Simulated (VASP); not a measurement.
NaI: single point with PBE+TS

Crystal: NaI.

```
I Na
1.0
    -2.21451    2.21451    8.36377
     2.21451   -2.21451    8.36377
     2.21451    2.21451   -8.36377
I Na
2 2
Direct
  0.00000 0.00000 0.00000
  0.75000 0.25000 0.50000
  0.50000 0.50000 0.00000
  0.25000 0.75000 0.50000
```

```
Program             : VASP 6.6.1
Task                : single point
Functional          : PBE
Dispersion          : TS
Potentials or basis : VASP PAW PBE potentials, release 64 (I, Na_pv)
Cutoff              : 520 eV
k mesh              : 6 × 6 × 6
Occupations         : gaussian, width 0.02 eV
Spin                : no spin polarisation
```

```json
{
  "Pressure": "-2.3 GPa",
  "Band gap on the k mesh": "3.09 eV (least direct gap 3.13 eV)",
  "Hirshfeld charges": "I -0.22; Na +0.22 e",
  "Dispersion energy per atom": "-0.373 eV"
}
```

Stress tensor (GPa, compression positive):
```
-2.00  0.00  0.00
 0.00 -2.00  0.00
 0.00  0.00 -2.92
```

Levels at points of the mesh, in eV from the valence-band top:
| k point | band 12 | band 13 | band 14 | band 15 | band 16 | band 17 |
| --- | --- | --- | --- | --- | --- | --- |
| (0.00, 0.00, 0.00) | -0.32 | -0.32 | -0.04 | 3.09 | 4.71 | 6.01 |
| (0.50, 0.00, 0.00) | -0.25 | -0.22 | -0.14 | 4.74 | 5.30 | 5.97 |
| (0.50, 0.50, 0.00) | -1.53 | -0.25 | -0.25 | 4.27 | 4.27 | 6.36 |
| (0.50, 0.50, 0.50) | -0.43 | -0.22 | -0.22 | 4.01 | 4.01 | 6.29 |

Wall time 5.5 min on 1 thread of Intel(R) Xeon(R) Platinum 8488C (Sapphire Rapids) (shared host), peak memory 0.69 GiB.

Caveat: spin-orbit coupling is left out, which moves the levels of the heavy elements. A k mesh can miss the band edges.
